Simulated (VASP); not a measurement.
# ZnCu (Pm-3m) in VASP: a series of runs, part 2 of 2

VASP 6.6.1. The steps go on from the part before.

**4. Electric field gradients, PBE**

This run uses another cell than the first one, of 12.77 Å³/atom.

INCAR reads:

```
SYSTEM = ZnCu
ALGO = Normal
EDIFF = 1E-8
ENCUT = 520
GGA = PE
ISIF = 2
ISMEAR = -1
LASPH = .True.
LCHARG = .False.
LEFG = .True.
LREAL = .False.
LWAVE = .False.
NBANDS = 18
NELM = 60
PREC = Accurate
SIGMA = 0.08
```

KPOINTS reads:

```
k-points
0
Gamma
  14 14 14
  0 0 0
```

POSCAR reads:

```
ZnCu
1.0
    2.9450000000      0.0000000000      0.0000000000
    0.0000000000      2.9450000000      0.0000000000
    0.0000000000      0.0000000000      2.9450000000
Zn Cu
1 1
Direct
    0.5000000000      0.5000000000      0.5000000000
    0.0000000000      0.0000000000      0.0000000000
```

Potentials or basis: VASP PAW PBE potentials, release 64 (Zn, Cu).

The run is started by

```console
$ cat potpaw_PBE.64/Zn/POTCAR potpaw_PBE.64/Cu/POTCAR > POTCAR
$ mpirun -np 1 vasp_std > vasp.out
```

OUTCAR:

```text
SYSTEM = ZnCu
   EDIFF = 1E-8
   ENCUT = 520
   GGA = PE
   ISIF = 2
   ISMEAR = -1
   LASPH = .True.
   LREAL = .False.
   NELM = 60
   PREC = Accurate

 ion  position               nearest neighbor table
   1  0.500  0.500  0.500-   2 2.55   2 2.55   2 2.55   2 2.55   2 2.55   2 2.55   2 2.55   2 2.55

   2  0.000  0.000  0.000-   1 2.55   1 2.55   1 2.55   1 2.55   1 2.55   1 2.55   1 2.55   1 2.55

  LATTYP: Found a simple cubic cell.
 ALAT       =     2.9450000000

  Lattice vectors:

 A1 = (   2.9450000000,   0.0000000000,   0.0000000000)
 A2 = (   0.0000000000,   2.9450000000,   0.0000000000)
 A3 = (   0.0000000000,   0.0000000000,   2.9450000000)

Analysis of symmetry for initial positions (statically):
=====================================================================
 Subroutine PRICEL returns:
 Original cell was already a primitive cell.

 Routine SETGRP: Setting up the symmetry group for a
 simple cubic supercell.

 Subroutine GETGRP returns: Found 48 space group operations
 (whereof 48 operations were pure point group operations)
 out of a pool of 48 trial point group operations.

The static configuration has the point symmetry O_h .

Analysis of symmetry for dynamics (positions and initial velocities):
=====================================================================
 Subroutine PRICEL returns:
 Original cell was already a primitive cell.

 Routine SETGRP: Setting up the symmetry group for a
 simple cubic supercell.

 Subroutine GETGRP returns: Found 48 space group operations
 (whereof 48 operations were pure point group operations)
 out of a pool of 48 trial point group operations.

The dynamic configuration has the point symmetry O_h .

[... 157 lines left out ...]
      3      -2.3082      2.00000
      4      -1.6130      2.00000
      5      -1.6130      2.00000
      6      -1.6130      2.00000
[... 481 lines left out ...]
      5      -1.6642      2.00000
      6      -1.1320      2.00000
[... 10 lines left out ...]
     17      21.3571      0.00000
     18      22.2847      0.00000

 [... further k-points ...]

------------------------ aborting loop because EDIFF is reached ----------------------------------------

  FORCE on cell =-STRESS in cart. coord.  units (eV):
  Direction    XX          YY          ZZ          XY          YZ          ZX
  --------------------------------------------------------------------------------------
  -------------------------------------------------------------------------------------
  Total        0.4519349      0.4519349      0.4519349     -0.0000000     -0.0000000      0.0000000
  in kB       28.3485304     28.3485304     28.3485304     -0.0000000     -0.0000000      0.0000000
  external PRESSURE =      28.3485304 kB  Pullay stress =       0.0000000 kB

 VOLUME and BASIS-vectors are now :
 -----------------------------------------------------------------------------
  energy-cutoff  :      520.00
  volume of cell :       25.54
      direct lattice vectors                 reciprocal lattice vectors
     2.945000000  0.000000000  0.000000000     0.339558574  0.000000000  0.000000000
     0.000000000  2.945000000  0.000000000     0.000000000  0.339558574  0.000000000
     0.000000000  0.000000000  2.945000000     0.000000000  0.000000000  0.339558574

 POSITION                                       TOTAL-FORCE (eV/Angst)
 -----------------------------------------------------------------------------------
      1.47250      1.47250      1.47250         0.000000      0.000000      0.000000
      0.00000      0.00000      0.00000         0.000000      0.000000      0.000000
 -----------------------------------------------------------------------------------
    total drift:                                0.000000      0.000000     -0.000000

  FREE ENERGIE OF THE ION-ELECTRON SYSTEM (eV)
  ---------------------------------------------------
  free  energy   TOTEN  =        -5.0152742516 eV

  energy  without entropy=       -5.0065963475  energy(sigma->0) =       -5.01093530

 Electric field gradients (V/A^2)
---------------------------------------------------------------------
 ion       V_xx      V_yy      V_zz      V_xy      V_xz      V_yz
---------------------------------------------------------------------
   1      -0.000    -0.000     0.000    -0.000     0.000    -0.000
   2       0.000     0.000     0.000    -0.000     0.000    -0.000
---------------------------------------------------------------------

 Electric field gradients after diagonalization (V/A^2)
 (convention: |V_zz| > |V_xx| > |V_yy|)
----------------------------------------------------------------------
 ion       V_xx      V_yy      V_zz     asymmetry (V_yy - V_xx)/ V_zz
----------------------------------------------------------------------
   1      -0.000     0.000    -0.000      -1.269
   2       0.000     0.000     0.000      -0.355
----------------------------------------------------------------------

           NMR quadrupolar parameters

 Cq : quadrupolar parameter    Cq=e*Q*V_zz/h
 eta: asymmetry parameters     (V_yy - V_xx)/ V_zz
 Q  : nuclear electric quadrupole moment in mb (millibarn)
----------------------------------------------------------------------
 ion       Cq(MHz)       eta       Q (mb)
----------------------------------------------------------------------
   1      -0.000      -1.269       1.000
   2       0.000      -0.355       1.000
----------------------------------------------------------------------
```

It took 40 s on 1 thread of AMD EPYC 7R13 (Zen 3), shared host; peak memory 0.15 GiB.

What came out:

* Free energy: -5.0153 eV
* Pressure: 2.8 GPa
* Band gap on the k mesh: zero (an odd number of electrons rules out a gap without spin polarisation)
* Largest electric field gradient by atom: under 0.05 V/Å² on every atom

**5. Electric field gradients, PBE (13.03 Å³/atom)**

This run uses another cell than the first one, of 13.03 Å³/atom.

INCAR reads:

```
SYSTEM = ZnCu
PREC = Accurate ; ENCUT = 520
EDIFF = 1E-8 ; ISMEAR = -1
SIGMA = 0.08 ; LREAL = .FALSE.
LASPH = .TRUE. ; NELM = 80
ALGO = Normal ; ISIF = 2
LWAVE = .FALSE. ; LCHARG = .FALSE.
GGA = PE ; LEFG = .TRUE.
NBANDS = 18
```

KPOINTS reads:

```
regular mesh
0
G
  14 14 14
  0 0 0
```

POSCAR reads:

```
ZnCu
1.0
    2.9645038796      0.0000000000      0.0000000000
    0.0000000000      2.9645038796      0.0000000000
    0.0000000000      0.0000000000      2.9645038796
Zn Cu
1 1
Direct
    0.5000000000      0.5000000000      0.5000000000
    0.0000000000      0.0000000000      0.0000000000
```

Potentials or basis: VASP PAW PBE potentials, release 64 (Zn, Cu).

The run is started by

```console
$ cat potpaw_PBE.64/Zn/POTCAR potpaw_PBE.64/Cu/POTCAR > POTCAR
$ mpirun -np 1 vasp_std > vasp.out
```

OUTCAR:

```text
SYSTEM = ZnCu
   PREC = Accurate
   ENCUT = 520
   EDIFF = 1E-8
   ISMEAR = -1
   LREAL = .FALSE.
   LASPH = .TRUE.
   NELM = 80
   ISIF = 2
   GGA = PE

 ion  position               nearest neighbor table
   1  0.500  0.500  0.500-   2 2.57   2 2.57   2 2.57   2 2.57   2 2.57   2 2.57   2 2.57   2 2.57

   2  0.000  0.000  0.000-   1 2.57   1 2.57   1 2.57   1 2.57   1 2.57   1 2.57   1 2.57   1 2.57

  LATTYP: Found a simple cubic cell.
 ALAT       =     2.9645038796

  Lattice vectors:

 A1 = (   2.9645038796,   0.0000000000,   0.0000000000)
 A2 = (   0.0000000000,   2.9645038796,   0.0000000000)
 A3 = (   0.0000000000,   0.0000000000,   2.9645038796)

Analysis of symmetry for initial positions (statically):
=====================================================================
 Subroutine PRICEL returns:
 Original cell was already a primitive cell.

 Routine SETGRP: Setting up the symmetry group for a
 simple cubic supercell.

 Subroutine GETGRP returns: Found 48 space group operations
[... 693 lines left out ...]
     2.964503880  0.000000000  0.000000000     0.337324571  0.000000000  0.000000000
     0.000000000  2.964503880  0.000000000     0.000000000  0.337324571  0.000000000
     0.000000000  0.000000000  2.964503880     0.000000000  0.000000000  0.337324571

 POSITION                                       TOTAL-FORCE (eV/Angst)
 -----------------------------------------------------------------------------------
      1.48225      1.48225      1.48225         0.000000      0.000000      0.000000
      0.00000      0.00000      0.00000         0.000000      0.000000      0.000000
 -----------------------------------------------------------------------------------
    total drift:                                0.000000      0.000000     -0.000000

  FREE ENERGIE OF THE ION-ELECTRON SYSTEM (eV)
  ---------------------------------------------------
  free  energy   TOTEN  =        -5.0205398155 eV

  energy  without entropy=       -5.0116343018  energy(sigma->0) =       -5.01608706

 Electric field gradients (V/A^2)
---------------------------------------------------------------------
 ion       V_xx      V_yy      V_zz      V_xy      V_xz      V_yz
---------------------------------------------------------------------
   1       0.000    -0.000     0.000     0.000     0.000     0.000
   2       0.000     0.000    -0.000    -0.000    -0.000     0.000
---------------------------------------------------------------------

 Electric field gradients after diagonalization (V/A^2)
 (convention: |V_zz| > |V_xx| > |V_yy|)
----------------------------------------------------------------------
 ion       V_xx      V_yy      V_zz     asymmetry (V_yy - V_xx)/ V_zz
----------------------------------------------------------------------
   1      -0.000     0.000     0.000       1.530
   2       0.000    -0.000     0.000      -0.305
----------------------------------------------------------------------

           NMR quadrupolar parameters

 Cq : quadrupolar parameter    Cq=e*Q*V_zz/h
 eta: asymmetry parameters     (V_yy - V_xx)/ V_zz
 Q  : nuclear electric quadrupole moment in mb (millibarn)
----------------------------------------------------------------------
 ion       Cq(MHz)       eta       Q (mb)
----------------------------------------------------------------------
   1       0.000       1.530       1.000
   2       0.000      -0.305       1.000
----------------------------------------------------------------------
```

stdout:

```text
POSCAR found type information on POSCAR ZnCu
 POSCAR found :  2 types and       2 ions
 scaLAPACK will be used
 LDA part: xc-table for (Slater+PW92), standard interpolation
 POSCAR, INCAR and KPOINTS ok, starting setup
 FFT: planning ... GRIDC
 FFT: planning ... GRID_SOFT
 FFT: planning ... GRID
 WAVECAR not read
 entering main loop
ion   1

ion   2
```

Run time: 39 s. Hardware: 1 thread of AMD EPYC 7R13 (Zen 3), shared host; peak memory 0.15 GiB.

What came out:

* Free energy: -5.0205 eV
* Pressure: 0.4 GPa
* Band gap on the k mesh: zero (an odd number of electrons rules out a gap without spin polarisation)
* Largest electric field gradient by atom: under 0.05 V/Å² on every atom

**6. Electric field gradients, PBE (13.54 Å³/atom)**

This run uses another cell than the first one, of 13.54 Å³/atom.

INCAR reads:

```
PREC = Accurate
ENCUT = 520
EDIFF = 1E-8
ISMEAR = -1
SIGMA = 0.08
LREAL = False
LASPH = True
NELM = 100
ALGO = Normal
ISIF = 2
LWAVE = False
LCHARG = False
GGA = PE
LEFG = True
NBANDS = 18
```

KPOINTS reads:

```
regular mesh
0
Gamma
  14 14 14
```

POSCAR reads:

```
ZnCu
1.0
    3.0027597620      0.0000000000      0.0000000000
    0.0000000000      3.0027597620      0.0000000000
    0.0000000000      0.0000000000      3.0027597620
Zn Cu
1 1
Direct
    0.5000000000      0.5000000000      0.5000000000
    0.0000000000      0.0000000000      0.0000000000
```

Potentials or basis: VASP PAW PBE potentials, release 64 (Zn, Cu).

The run is started by

```console
$ cat potpaw_PBE.64/Zn/POTCAR potpaw_PBE.64/Cu/POTCAR > POTCAR
$ mpirun -np 1 vasp_std > vasp.out
```

OUTCAR:

```text
PREC = Accurate
   ENCUT = 520
   EDIFF = 1E-8
   ISMEAR = -1
   LREAL = False
   LASPH = True
   NELM = 100
   ISIF = 2
   GGA = PE

 ion  position               nearest neighbor table
   1  0.500  0.500  0.500-   2 2.60   2 2.60   2 2.60   2 2.60   2 2.60   2 2.60   2 2.60   2 2.60

   2  0.000  0.000  0.000-   1 2.60   1 2.60   1 2.60   1 2.60   1 2.60   1 2.60   1 2.60   1 2.60

  LATTYP: Found a simple cubic cell.
 ALAT       =     3.0027597620

  Lattice vectors:

 A1 = (   3.0027597620,   0.0000000000,   0.0000000000)
 A2 = (   0.0000000000,   3.0027597620,   0.0000000000)
 A3 = (   0.0000000000,   0.0000000000,   3.0027597620)

Analysis of symmetry for initial positions (statically):
=====================================================================
 Subroutine PRICEL returns:
 Original cell was already a primitive cell.

 Routine SETGRP: Setting up the symmetry group for a
 simple cubic supercell.

 Subroutine GETGRP returns: Found 48 space group operations
 (whereof 48 operations were pure point group operations)
 out of a pool of 48 trial point group operations.

The static configuration has the point symmetry O_h .

Analysis of symmetry for dynamics (positions and initial velocities):
=====================================================================
 Subroutine PRICEL returns:
 Original cell was already a primitive cell.

 Routine SETGRP: Setting up the symmetry group for a
 simple cubic supercell.

 Subroutine GETGRP returns: Found 48 space group operations
 (whereof 48 operations were pure point group operations)
[... 156 lines left out ...]

 k-point     1 :       0.0000    0.0000    0.0000
  band No.  band energies     occupation
      1      -4.8951      2.00000
      2      -2.6666      2.00000
      3      -2.6666      2.00000
      4      -2.0616      2.00000
      5      -2.0616      2.00000
      6      -2.0616      2.00000
[... 481 lines left out ...]
      5      -2.1078      2.00000
      6      -1.4878      2.00000
[... 10 lines left out ...]
     17      20.1596      0.00000
     18      21.1721      0.00000

 [... further k-points ...]

------------------------ aborting loop because EDIFF is reached ----------------------------------------

  FORCE on cell =-STRESS in cart. coord.  units (eV):
  Direction    XX          YY          ZZ          XY          YZ          ZX
  --------------------------------------------------------------------------------------
  -------------------------------------------------------------------------------------
  Total       -0.6123159     -0.6123159     -0.6123159      0.0000000     -0.0000000      0.0000000
  in kB      -36.2346745    -36.2346745    -36.2346745      0.0000000     -0.0000000      0.0000000
  external PRESSURE =     -36.2346745 kB  Pullay stress =       0.0000000 kB

 VOLUME and BASIS-vectors are now :
 -----------------------------------------------------------------------------
  energy-cutoff  :      520.00
  volume of cell :       27.07
      direct lattice vectors                 reciprocal lattice vectors
     3.002759762  0.000000000  0.000000000     0.333026975  0.000000000  0.000000000
     0.000000000  3.002759762  0.000000000     0.000000000  0.333026975  0.000000000
     0.000000000  0.000000000  3.002759762     0.000000000  0.000000000  0.333026975

 POSITION                                       TOTAL-FORCE (eV/Angst)
 -----------------------------------------------------------------------------------
      1.50138      1.50138      1.50138         0.000000      0.000000      0.000000
      0.00000      0.00000      0.00000         0.000000      0.000000      0.000000
 -----------------------------------------------------------------------------------
    total drift:                                0.000000      0.000000     -0.000000

  FREE ENERGIE OF THE ION-ELECTRON SYSTEM (eV)
  ---------------------------------------------------
  free  energy   TOTEN  =        -5.0101317511 eV

  energy  without entropy=       -5.0007163559  energy(sigma->0) =       -5.00542405

 Electric field gradients (V/A^2)
---------------------------------------------------------------------
 ion       V_xx      V_yy      V_zz      V_xy      V_xz      V_yz
---------------------------------------------------------------------
   1      -0.000    -0.000     0.000    -0.000     0.000    -0.000
   2       0.000     0.000    -0.000     0.000     0.000     0.000
---------------------------------------------------------------------

 Electric field gradients after diagonalization (V/A^2)
 (convention: |V_zz| > |V_xx| > |V_yy|)
----------------------------------------------------------------------
 ion       V_xx      V_yy      V_zz     asymmetry (V_yy - V_xx)/ V_zz
----------------------------------------------------------------------
   1      -0.000    -0.000     0.000       0.035
   2       0.000     0.000    -0.000       0.030
----------------------------------------------------------------------

           NMR quadrupolar parameters

 Cq : quadrupolar parameter    Cq=e*Q*V_zz/h
 eta: asymmetry parameters     (V_yy - V_xx)/ V_zz
 Q  : nuclear electric quadrupole moment in mb (millibarn)
----------------------------------------------------------------------
 ion       Cq(MHz)       eta       Q (mb)
----------------------------------------------------------------------
   1       0.000       0.035       1.000
   2      -0.000       0.030       1.000
----------------------------------------------------------------------
```

OSZICAR:

```text
N       E                     dE             d eps       ncg     rms          rms(c)
DAV:   1     0.113890004287E+03    0.11389E+03   -0.11369E+04  4664   0.208E+03
DAV:   2    -0.102126157727E+01   -0.11491E+03   -0.11019E+03  4350   0.296E+02
DAV:   3    -0.599159923983E+01   -0.49703E+01   -0.49344E+01  4828   0.761E+01
DAV:   4    -0.603399563303E+01   -0.42396E-01   -0.42382E-01  5048   0.655E+00
DAV:   5    -0.603454963805E+01   -0.55401E-03   -0.55399E-03  4848   0.779E-01    0.909E+00
DAV:   6    -0.598905499383E+01    0.45495E-01   -0.14668E+01  4628   0.885E+01    0.620E+00
DAV:   7    -0.501861675186E+01    0.97044E+00   -0.32084E+00  4660   0.823E+01    0.202E+00
DAV:   8    -0.501825617249E+01    0.36058E-03   -0.14252E-01  6042   0.521E+00    0.113E+00
DAV:   9    -0.501012294971E+01    0.81332E-02   -0.13371E-02  4830   0.248E+00    0.464E-02
DAV:  10    -0.501014049846E+01   -0.17549E-04   -0.64159E-04  6602   0.470E-01    0.469E-02
DAV:  11    -0.501013413468E+01    0.63638E-05   -0.94074E-05  4828   0.273E-01    0.107E-02
DAV:  12    -0.501013195354E+01    0.21811E-05   -0.10871E-05  5378   0.748E-02    0.953E-04
DAV:  13    -0.501013174544E+01    0.20811E-06   -0.37239E-07  4550   0.655E-03    0.924E-04
DAV:  14    -0.501013175110E+01   -0.56602E-08   -0.61403E-09  2742   0.102E-03
   1 F= -.50101318E+01 E0= -.50054241E+01  d E =-.941540E-02
```

It took 36 s on 1 thread of AMD EPYC 7R13 (Zen 3), shared host; peak memory 0.15 GiB.

Results:

```
Free energy                             : -5.0101 eV
Pressure                                : -3.6 GPa
Band gap on the k mesh                  : zero (an odd number of electrons rules out a gap without spin polarisation)
Largest electric field gradient by atom : under 0.05 V/Å² on every atom
```

Caveat: the cell stands under tension.

**7. Summary**

| cell | gap on the mesh (eV) | pressure (GPa) |
| --- | --- | --- |
| a = 2.885 Å, 2 atoms | none | 11.9 |
| a = 2.925 Å, 2 atoms | none | 5.5 |
| a = 2.945 Å, 2 atoms | none | 2.8 |
| a = 2.965 Å, 2 atoms | none | 0.4 |
| a = 3.003 Å, 2 atoms | none | -3.6 |

Alike in all rows: task electric field gradients; level PBE; potentials or basis VASP PAW PBE potentials, release 64 (Zn, Cu); no spin polarisation; k mesh 14 × 14 × 14; cutoff (eV) 520; smearing fermi-dirac 0.08 eV.

Caveats: the cell stands under pressure (at least some runs); the cell stands under tension (at least some runs).

Absolute energies hang on the potentials; compare differences alone.
